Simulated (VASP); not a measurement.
**TiAl: single point with PBEsol**

The system is TiAl.

```
CELL_PARAMETERS angstrom
3.21122 0.00000 0.00000
0.00000 3.21122 0.00000
0.00000 0.00000 3.21122
ATOMIC_POSITIONS crystal
Ti 0.00000 0.00000 0.00000
Al 0.50000 0.50000 0.50000
```

* Program: VASP 6.6.1
* Task: single point
* Functional: PBEsol
* Potentials or basis: VASP PAW PBE potentials, release 64 (Ti_sv, Al)
* Cutoff: 520 eV
* k mesh: 16 × 16 × 16
* Occupations: gaussian, width 0.15 eV
* Spin: no spin polarisation
* Dipole correction: no
* Further INCAR settings: ALGO = Fast; EDIFF = 1e-06; NBANDS = 14

```yaml
Pressure: -5.4 GPa
Band_gap_on_the_k_mesh: zero (an odd number of electrons rules out a gap without spin polarisation)
```

Levels at points of the mesh, in eV from the Fermi level:
| k point | band 4 | band 5 | band 6 | band 7 | band 8 | band 9 | band 10 | band 11 |
| --- | --- | --- | --- | --- | --- | --- | --- | --- |
| (0.00, 0.00, 0.00) | -33.03 | -9.12 | -1.36 | -1.36 | 1.72 | 1.72 | 1.72 | 4.28 |
| (0.50, 0.00, 0.00) | -33.01 | -5.96 | -5.10 | -0.51 | 0.13 | 0.13 | 1.92 | 2.88 |
| (0.50, 0.50, 0.00) | -33.00 | -4.92 | -2.07 | -2.07 | -1.44 | 0.68 | 0.68 | 2.64 |
| (0.50, 0.50, 0.50) | -33.14 | -3.00 | -3.00 | -3.00 | 0.49 | 2.70 | 2.70 | 2.83 |

Wall time 42 s on 1 thread of Intel Xeon 8481C, on a shared host, peak memory 0.2 GiB.

Caveat: the cell stands under tension; the PAW data sets were made with another functional, which shifts forces and pressure a little.
